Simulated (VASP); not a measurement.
Crystal: SnS.

```
Sn S
1.0
    11.20000    0.00000    0.00000
     0.00000    3.98700    0.00000
     0.00000    0.00000    4.33400
Sn S
4 4
Direct
  0.88060 0.75000 0.88020
  0.61940 0.25000 0.38020
  0.38060 0.75000 0.61980
  0.11940 0.25000 0.11980
  0.14920 0.75000 0.52070
  0.35080 0.25000 0.02070
  0.64920 0.75000 0.97930
  0.85080 0.25000 0.47930
```

Base run:

```yaml
Program: VASP 6.6.1
Functional: PBE exchange alone
Potentials_or_basis: VASP PAW PBE potentials, release 64 (Sn_d, S)
Cutoff: 500 eV
k_mesh: 3 × 7 × 6
Occupations: fermi-dirac, width 0.05 eV
Spin: no spin polarisation
```

Its results: band gap on the k mesh 1.10 eV (least direct gap 1.22 eV); pressure 12.7 GPa; largest force 0.447 eV/Å.

**Question.** The run is repeated on the same cell with these changes: functional from PBE exchange alone to RPBE; dispersion from none to D3(BJ). What comes out?

**Answer.** Band gap on the k mesh 0.98 eV (least direct gap 1.05 eV); pressure -9.3 GPa; largest force 0.264 eV/Å.

Several settings changed at once.

Caveats: spin-orbit coupling is left out, which moves the levels of the heavy elements; the cell stands under pressure (at least some runs); the cell stands under tension (at least some runs); the dispersion term is far too large for a dense solid, which distorts pressure and volume (at least some runs); the PAW data sets were made with another functional, which shifts forces and pressure a little (at least some runs).

A k mesh can miss the band edges.

Of two timed runs behind this (inputs of 8 atoms), the shorter took 5.5 min of wall time and the longer 5.8 min, on one MPI rank of virtual AMD Turin. Of these: RPBE+D3(BJ) single point, 5.5 min. Launch command: `mpirun -np 1 vasp_std > vasp.out`. The hosts were shared with other jobs.
